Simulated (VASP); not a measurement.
# GaN (P6_3mc) in VASP: further runs

Runs on GaN. Level: LDA. Tasks: relaxation of cell and atoms.

Program: VASP 6.6.1. These are calculated values, not measurements. Logs are shortened: lines on timing, memory, paths and dates and some standing lists are left out, and cuts for length are marked.

### Step 1. The cell of the first run

Symmetry: P6_3mc, No. 186, hexagonal system. The conventional cell has a = 3.152 Å, b = 3.152 Å, c = 5.138 Å, α = 90.00°, β = 90.00°, γ = 120.00°. Ga (site symmetry 3m) has 4 N at 1.93 Å within 2.6 Å. Within 2.6 Å of N (site symmetry 3m) lie 4 Ga at 1.93 Å.

### Step 2. Relaxation of cell and atoms, LDA, target pressure 7 GPa, at which the enthalpy is minimised

Input file INCAR:

```
PREC = Accurate ; ENCUT = 600
EDIFF = 1E-7 ; ISMEAR = 0
SIGMA = 0.01 ; LREAL = False
LASPH = True ; NELM = 60
ALGO = Normal ; ISIF = 3
LWAVE = False ; LCHARG = False
IBRION = 2 ; NSW = 80
EDIFFG = -0.001 ; PSTRESS = 70.0
```

Input file KPOINTS:

```
Automatic mesh
0
Gamma
  12 12 6
```

Input file POSCAR:

```
GaN
1.0
    3.1518084869      0.0000000000      0.0000000000
   -1.5759042435      2.7295462175      0.0000000000
    0.0000000000      0.0000000000      5.1384146329
Ga N
2 2
Direct
    0.3333333333      0.6666666667     -0.0007033891
    0.6666666667      0.3333333333      0.4992966109
    0.3333333333      0.6666666667      0.3757033891
    0.6666666667      0.3333333333      0.8757033891
```

Potentials or basis: VASP PAW LDA potentials, release 64 (Ga_d, N).

Run with:

```console
> cat potpaw_LDA.64/Ga_d/POTCAR potpaw_LDA.64/N/POTCAR > POTCAR
> mpirun -np 1 vasp_std > vasp.out
```

OUTCAR:

```text
PREC = Accurate
   ENCUT = 600
   EDIFF = 1E-7
   ISMEAR = 0
   LREAL = False
   LASPH = True
   NELM = 60
   ISIF = 3
   IBRION = 2
   NSW = 80
   EDIFFG = -0.001
   PSTRESS = 70.0

 ion  position               nearest neighbor table
   1  0.333  0.667  0.999-   4 1.93   4 1.93   4 1.93   3 1.93
   2  0.667  0.333  0.499-   3 1.93   3 1.93   3 1.93   4 1.93
   3  0.333  0.667  0.376-   2 1.93   2 1.93   2 1.93   1 1.93
   4  0.667  0.333  0.876-   1 1.93   1 1.93   1 1.93   2 1.93

  LATTYP: Found a hexagonal cell.
 ALAT       =     3.1518084869
 C/A-ratio  =     1.6303067443

  Lattice vectors:

 A1 = (   3.1518084869,   0.0000000000,   0.0000000000)
 A2 = (  -1.5759042435,   2.7295462175,   0.0000000000)
 A3 = (   0.0000000000,   0.0000000000,   5.1384146329)

Analysis of symmetry for initial positions (statically):
=====================================================================
 Subroutine PRICEL returns:
 Original cell was already a primitive cell.

 Routine SETGRP: Setting up the symmetry group for a
 hexagonal supercell.

 Subroutine GETGRP returns: Found 12 space group operations
 (whereof  6 operations were pure point group operations)
 out of a pool of 24 trial point group operations.

The static configuration has the point symmetry C_3v.
 The point group associated with its full space group is C_6v.

Analysis of symmetry for dynamics (positions and initial velocities):
=====================================================================
 Subroutine PRICEL returns:
 Original cell was already a primitive cell.

 Routine SETGRP: Setting up the symmetry group for a
 hexagonal supercell.

 Subroutine GETGRP returns: Found 12 space group operations
 (whereof  6 operations were pure point group operations)
 out of a pool of 24 trial point group operations.

The dynamic configuration has the point symmetry C_3v.
 The point group associated with its full space group is C_6v.

 Subroutine INISYM returns: Found 12 space group operations
 (whereof  6 operations are pure point group operations),
 and found     1 'primitive' translations

----------------------------------------------------------------------------------------

                                     Primitive cell

  volume of cell :      44.2058

  direct lattice vectors                    reciprocal lattice vectors
     3.151808487  0.000000000  0.000000000     0.317278161  0.183180632  0.000000000
    -1.575904243  2.729546217  0.000000000     0.000000000  0.366361263  0.000000000
     0.000000000  0.000000000  5.138414633     0.000000000  0.000000000  0.194612555

  length of vectors
     3.151808487  3.151808487  5.138414633     0.366361263  0.366361263  0.194612555

  position of ions in fractional coordinates (direct lattice)
     0.333333333  0.666666667  0.999296611
     0.666666667  0.333333333  0.499296611
     0.333333333  0.666666667  0.375703389
     0.666666667  0.333333333  0.875703389

  ion indices of the primitive-cell ions
   primitive index   ion index
                 1           1
                 2           2
                 3           3
                 4           4

----------------------------------------------------------------------------------------

 KPOINTS: Automatic mesh

Automatic generation of k-mesh.
 Grid dimensions read from file:
 generate k-points for:   12   12    6

 Generating k-lattice:

  Cartesian coordinates                     Fractional coordinates (reciprocal lattice)
     0.026439847  0.015265053  0.000000000     0.083333333  0.000000000  0.000000000
     0.000000000  0.030530105  0.000000000     0.000000000  0.083333333  0.000000000
     0.000000000  0.000000000  0.032435426     0.000000000  0.000000000  0.166666667

  Length of vectors
     0.030530105  0.030530105  0.032435426

  Shift w.r.t. Gamma in fractional coordinates (k-lattice)
     0.000000000  0.000000000  0.000000000

 Subroutine IBZKPT returns following result:
 ===========================================

 Found     76 irreducible k-points:

 Following reciprocal coordinates:
            Coordinates               Weight
  0.000000  0.000000  0.000000      1.000000
  0.083333  0.000000  0.000000      6.000000
  0.166667  0.000000  0.000000      6.000000
  0.250000  0.000000  0.000000      6.000000
  0.333333  0.000000  0.000000      6.000000
  0.416667 -0.000000  0.000000      6.000000
[... 16 lines left out ...]
  0.250000  0.000000  0.166667     12.000000
  0.333333  0.000000  0.166667     12.000000
 [... further k-points ...]
   k-points           NKPTS =     76   k-points in BZ     NKDIM =     76   number of bands    NBANDS=     22
   number of dos      NEDOS =    301   number of ions     NIONS =      4
   total plane-waves  NPLWV =  32928
   dimension x,y,z NGX =    28 NGY =   28 NGZ =   42
   dimension x,y,z NGXF=    56 NGYF=   56 NGZF=   84
   ions per type =               2   2
   NGX,Y,Z   is equivalent  to a cutoff of  14.77, 14.77, 13.59 a.u.
   NGXF,Y,Z  is equivalent  to a cutoff of  29.54, 29.54, 27.18 a.u.
 SYSTEM =  unknown system
   PREC   = accura    normal or accurate (medium, high low for compatibility)
   ISTART =      0    job   : 0-new  1-cont  2-samecut
   ICHARG =      2    charge: 1-file 2-atom 10-const
   ISPIN  =      1    spin polarized calculation?
   LNONCOLLINEAR =      F non collinear calculations
   LSORBIT =      F    spin-orbit coupling
   LASPH  =      T    aspherical Exc in radial PAW
   ENCUT  =  600.0 eV  44.10 Ry    6.64 a.u.   6.29  6.29 10.26*2*pi/ulx,y,z
   NELM   =     60;   NELMIN=  2; NELMDL= -5     # of ELM steps
   EDIFF  = 0.1E-06   stopping-criterion for ELM
   LREAL  =      F    real-space projection
   EDIFFG = -.1E-02   stopping-criterion for IOM
   NSW    =     80    number of steps for IOM
   IBRION =      2    ionic relax: 0-MD 1-quasi-New 2-CG
   NFREE  =      1    steps in history (QN), initial steepest desc. (CG)
   ISIF   =      3    stress and relaxation
   ISYM   =      2    0-nonsym 1-usesym 2-fastsym
   POTIM  = 0.5000    time-step for ionic-motion
   TEBEG  =    0.0;   TEEND  =   0.0 temperature during run
   PSTRESS=   70.0 pullay stress
   NELECT =      36.0000    total number of electrons
   NUPDOWN=      -1.0000    fix difference up-down
   EMIN   =  10.00;   EMAX   =-10.00  energy-range for DOS
   EFERMI =   0.00;   METHOD = LEGACY
   ISMEAR =     0;   SIGMA  =   0.01  broadening in eV -4-tet -1-fermi 0-gaus
   EFERMI_NEDOS =   21; number of points for ismear=-14 and -15
   IALGO  =     38    algorithm
   IMIX   =      4    mixing-type and parameters
     AMIX     =   0.40;   BMIX     =  1.00
     AMIX_MAG =   1.60;   BMIX_MAG =  1.00
  volume/ion in A,a.u.               =      11.05        74.58
  Fermi-wavevector in a.u.,A,eV,Ry     =   1.528795  2.889003 31.799720  2.337213
  Thomas-Fermi vector in A             =   2.636504
   LORBIT       =      0    0 simple, 1 ext, 2 COOP (PROOUT), +10 PAW based schemes
   GGA     = CA    functional components
   LHFCALC =     F    Hartree Fock is set to
   AEXX    =    0.0000 exact exchange contribution
   IVDW    =     0    specifies the selected vdW correction
   LEPSILON=     F    determine dielectric tensor
   LRPA    =     F    only Hartree local field effects (RPA)
 conjugate gradient relaxation of ions
 non-spin polarized calculation
 Gauss-broadening in eV      SIGMA  =   0.01
  energy-cutoff  :      600.00
  volume of cell :       44.21
 maximum number of plane-waves:      1496
 NGX is ok and might be reduce to    28

--------------------------------------- Ionic step        1  -------------------------------------------

 number of electron      35.9999987 magnetization

 Free energy of the ion-electron system (eV)
  ---------------------------------------------------
  ext. energy  EPLUGINS =         0.00000000
  ---------------------------------------------------
  free energy    TOTEN  =       -27.91050341 eV

  energy without entropy =      -27.91050341  energy(sigma->0) =      -27.91050341

------------------------ aborting loop because EDIFF is reached ----------------------------------------

  FORCE on cell =-STRESS in cart. coord.  units (eV):
  Direction    XX          YY          ZZ          XY          YZ          ZX
  --------------------------------------------------------------------------------------
  -------------------------------------------------------------------------------------
  Total        0.2802071      0.2802071      0.2767577     -0.0000000      0.0000000     -0.0000000
  in kB       10.1557107     10.1557107     10.0306911     -0.0000000      0.0000000     -0.0000000
  external PRESSURE =     -59.8859625 kB  Pullay stress =      70.0000000 kB

 VOLUME and BASIS-vectors are now :
 -----------------------------------------------------------------------------
  energy-cutoff  :      600.00
  volume of cell :       44.21
      direct lattice vectors                 reciprocal lattice vectors
     3.151808487  0.000000000  0.000000000     0.317278161  0.183180632  0.000000000
    -1.575904243  2.729546217  0.000000000     0.000000000  0.366361263  0.000000000
     0.000000000  0.000000000  5.138414633     0.000000000  0.000000000  0.194612555
[... 290 lines left out ...]
  FREE ENERGIE OF THE ION-ELECTRON SYSTEM (eV)
  ---------------------------------------------------
  free  energy   TOTEN  =       -27.8812422270 eV

  energy  without entropy=      -27.8812422270  energy(sigma->0) =      -27.88124223

  enthalpy is  TOTEN    =       -26.0020083759 eV   P V=        1.8792338511

--------------------------------------- Ionic step        9  -------------------------------------------

 number of electron      35.9999995 magnetization

 Free energy of the ion-electron system (eV)
  ---------------------------------------------------
  ext. energy  EPLUGINS =         0.00000000
  ---------------------------------------------------
  free energy    TOTEN  =       -27.88120610 eV

  energy without entropy =      -27.88120610  energy(sigma->0) =      -27.88120610

 E-fermi :   5.8247     XC(G=0): -12.4474

 val. band max:        5.7594874057   @ k =   0.0000   0.0000   0.0000
 cond. band min:       8.0881090153   @ k =   0.0000   0.0000   0.0000
 fundamental gap:      2.3286216095
 Fermi energy:         5.8246880169

 k-point     1 :       0.0000    0.0000    0.0000
  band No.  band energies     occupation
      1     -10.6355      2.00000
      2      -9.5584      2.00000
      3      -7.8650      2.00000
      4      -7.8461      2.00000
      5      -7.8461      2.00000
      6      -7.7731      2.00000
[... 14 lines left out ...]
     21      15.1292      0.00000
     22      15.8200      0.00000
[... 552 lines left out ...]
  band No.  band energies     occupation
      1      -9.7424      2.00000
      2      -9.3943      2.00000
      3      -7.7939      2.00000
      4      -7.7494      2.00000
      5      -7.6912      2.00000
      6      -7.6014      2.00000
[... 14 lines left out ...]
     21      12.9335      0.00000
     22      14.2695      0.00000

 [... further k-points ...]

------------------------ aborting loop because EDIFF is reached ----------------------------------------

  FORCE on cell =-STRESS in cart. coord.  units (eV):
  Direction    XX          YY          ZZ          XY          YZ          ZX
  --------------------------------------------------------------------------------------
  -------------------------------------------------------------------------------------
  Total        1.8779495      1.8779495      1.8810631     -0.0000000     -0.0000000      0.0000000
  in kB       69.9535128     69.9535128     70.0694925     -0.0000000     -0.0000000      0.0000000
  external PRESSURE =      -0.0078273 kB  Pullay stress =      70.0000000 kB

 VOLUME and BASIS-vectors are now :
 -----------------------------------------------------------------------------
  energy-cutoff  :      600.00
  volume of cell :       43.01
      direct lattice vectors                 reciprocal lattice vectors
     3.123009823 -0.000000000 -0.000000000     0.320203924  0.184869822  0.000000000
    -1.561504911  2.704605843  0.000000000     0.000000000  0.369739643 -0.000000000
    -0.000000000  0.000000000  5.092225547     0.000000000 -0.000000000  0.196377790

 POSITION                                       TOTAL-FORCE (eV/Angst)
 -----------------------------------------------------------------------------------
     -0.00000      1.80307      5.08902         0.000000     -0.000000     -0.000618
      1.56150      0.90154      2.54291         0.000000     -0.000000     -0.000618
     -0.00000      1.80307      1.91279        -0.000000      0.000000      0.000618
      1.56150      0.90154      4.45890        -0.000000      0.000000      0.000618
 -----------------------------------------------------------------------------------
    total drift:                               -0.000000      0.000000     -0.000450

  FREE ENERGIE OF THE ION-ELECTRON SYSTEM (eV)
  ---------------------------------------------------
  free  energy   TOTEN  =       -27.8812060962 eV

  energy  without entropy=      -27.8812060962  energy(sigma->0) =      -27.88120610

  enthalpy is  TOTEN    =       -26.0020086175 eV   P V=        1.8791974787

 reached required accuracy - stopping structural energy minimisation
```

Wall time 6.7 min (1 thread of Intel Xeon Platinum 8259CL at 2.50GHz (Skylake/Cascade Lake), shared host); peak memory 0.22 GiB.

What came out:

| Item | Value |
| --- | --- |
| Free energy | -27.8812 eV |
| Relaxed volume | 10.75 Å³/atom |
| Relaxed cell | a = 3.123 Å, b = 3.123 Å, c = 5.092 Å, α = 90.00°, β = 90.00°, γ = 120.00° |
| Space group after relaxing (to 0.1 Å) | P6_3mc (No. 186) |
| Energy change on relaxing (the run minimises the enthalpy) | +7.3 meV/atom |
| Ionic steps | 9 |
| Pressure after relaxing | 7.0 GPa |
| Band gap on the k mesh | 2.33 eV |

The path:
```
step  energy change (eV)  largest force (eV/Å)  pressure (GPa)  volume (Å³)
   1              0.0000                0.0014            1.01        44.21
   2              0.1249                0.0142           15.09        41.62
   3              0.0288                0.0068            6.95        43.02
   4              0.0298                0.0069            7.06        43.00
   5              0.0288                0.0019            6.88        43.02
   6              0.0292                0.0017            6.99        43.01
   7              0.0292                0.0012            6.98        43.01
   8              0.0293                0.0002            7.00        43.01
   9              0.0293                0.0006            7.00        43.01
```

Final structure:
```
Ga N
1.0
     3.12301    0.00000    0.00000
    -1.56150    2.70461    0.00000
     0.00000    0.00000    5.09223
Ga N
2 2
Direct
  0.33333 0.66667 0.99937
  0.66667 0.33333 0.49937
  0.33333 0.66667 0.37563
  0.66667 0.33333 0.87563
```

Caveat: the cell is relaxed towards a set pressure, so the run minimises the enthalpy, not the energy. LDA usually gives volumes a few per cent too small.

### Step 3. Relaxation of cell and atoms, LDA

This run uses another cell than the first one, of 11.31 Å³/atom.

Input file INCAR:

```
ALGO = Normal
EDIFF = 1E-6
EDIFFG = -0.005
ENCUT = 600
IBRION = 2
ISIF = 3
ISMEAR = 0
LASPH = True
LCHARG = False
LREAL = False
LWAVE = False
NELM = 100
NSW = 100
PREC = Accurate
SIGMA = 0.02
```

Input file KPOINTS:

```
k-points
0
Gamma
  12 12 6
```

Input file POSCAR:

```
GaN
1.0
    3.1799996605      0.0000000000      0.0000000000
   -1.5899998303      2.7539604900      0.0000000000
    0.0000000000      0.0000000000      5.1660000000
Ga N
2 2
Direct
    0.3333333333      0.6666666667      0.0000000000
    0.6666666667      0.3333333333      0.5000000000
    0.3333333333      0.6666666667      0.3750000000
    0.6666666667      0.3333333333      0.8750000000
```

Potentials or basis: VASP PAW LDA potentials, release 64 (Ga_d, N).

Run with:

```console
> cat potpaw_LDA.64/Ga_d/POTCAR potpaw_LDA.64/N/POTCAR > POTCAR
> mpirun -np 1 vasp_std > vasp.out
```

Run time: 8.5 min. Hardware: 1 thread of Intel Xeon Platinum 8259CL at 2.50GHz (Skylake/Cascade Lake), shared host; peak memory 0.22 GiB.

It converged, with:

- Free energy: -27.9124 eV
- Relaxed volume: 11.10 Å³/atom
- Relaxed cell: a = 3.156 Å, b = 3.156 Å, c = 5.147 Å, α = 90.00°, β = 90.00°, γ = 120.00°
- Space group after relaxing (to 0.1 Å): P6_3mc (No. 186)
- Energy gained by relaxing: 2.7 meV/atom
- Ionic steps: 15
- Pressure after relaxing: 0.0 GPa
- Largest force after relaxing: 0.003 eV/Å
- Band gap on the k mesh: 2.11 eV

Forces on the atoms (eV/Å):
```
Ga   0.000  0.000 -0.003
Ga   0.000  0.000 -0.003
N    0.000  0.000  0.003
N    0.000  0.000  0.003
```

The path:
```tsv
step	energy change (eV)	largest force (eV/Å)	pressure (GPa)	volume (Å³)
1	0.0000	0.1278	-3.55	45.24
2	0.0000	0.1154	3.88	43.62
3	-0.0108	0.0106	0.01	44.42
4	-0.0108	0.0080	0.30	44.40
5	-0.0107	0.0002	-0.49	44.52
6	-0.0109	0.0061	-0.02	44.43
7	-0.0109	0.0072	-0.05	44.43
8	-0.0109	0.0074	0.25	44.42
9	-0.0109	0.0059	-0.23	44.43
10	-0.0109	0.0077	0.00	44.42
11	-0.0109	0.0067	0.00	44.42
12	-0.0109	0.0052	-0.09	44.43
13	-0.0109	0.0075	-0.06	44.42
14	-0.0109	0.0006	0.11	44.41
15	-0.0109	0.0035	0.03	44.41
```

Final structure:
```
Ga N
1.0
     3.15648    0.00000    0.00000
    -1.57824    2.73359    0.00000
     0.00000    0.00000    5.14732
Ga N
2 2
Direct
  0.33333 0.66667 0.99935
  0.66667 0.33333 0.49935
  0.33333 0.66667 0.37565
  0.66667 0.33333 0.87565
```

Levels at points of the mesh, in eV from the valence-band top:
| k point | band 14 | band 15 | band 16 | band 17 | band 18 | band 19 | band 20 | band 21 | band 22 |
| --- | --- | --- | --- | --- | --- | --- | --- | --- | --- |
| (0.00, 0.00, 0.00) | -1.08 | -1.08 | -0.06 | 0.00 | 0.00 | 2.11 | 4.35 | 9.19 | 9.88 |
| (0.50, 0.00, 0.00) | -5.44 | -4.39 | -2.87 | -2.33 | -1.04 | 4.99 | 5.64 | 5.98 | 8.68 |
| (0.00, 0.00, 0.50) | -3.92 | -0.55 | -0.55 | -0.55 | -0.55 | 4.38 | 4.38 | 8.44 | 8.44 |
| (0.50, 0.00, 0.50) | -6.83 | -2.03 | -2.03 | -1.98 | -1.98 | 4.37 | 4.37 | 7.78 | 7.78 |
